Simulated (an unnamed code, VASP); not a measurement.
**Ba in VASP and in the unnamed code**

```xyz
8
Lattice="7.9370 0.0000 0.0000 0.0000 7.9370 0.0000 0.0000 0.0000 7.9370" Properties=species:S:1:pos:R:3 pbc="T T T"
Ba    0.0000    0.0000    0.0000
Ba    3.9685    3.9685    3.9685
Ba    1.9843    0.0000    3.9685
Ba    5.9528    0.0000    3.9685
Ba    3.9685    1.9843    0.0000
Ba    3.9685    5.9528    0.0000
Ba    0.0000    3.9685    1.9843
Ba    0.0000    3.9685    5.9528
```

Alike in both runs: task relaxation of cell and atoms; functional PBE; k mesh 4 × 4 × 4; occupations fermi-dirac, width 0.1 eV; no spin polarisation.

|  | VASP | unnamed code |
| --- | --- | --- |
| version | VASP 6.6.1 | unnamed code |
| potentials or method | VASP PAW PBE potentials, release 64 (Ba_sv) | plane waves (420 eV) with PAW, scalar-relativistic |
| plane-wave cutoff (eV) | 500 | 420 |
| valence electrons in the cell | 80 | 80 |

```csv
,VASP,unnamed code,unnamed code less VASP
relaxed volume (Å³/atom),64.93,64.53,-0.395
relaxed length of the cell vector where the two differ most in proportion (Å),8.038,8.022,-0.0163
```

Neither program's run includes spin-orbit coupling.
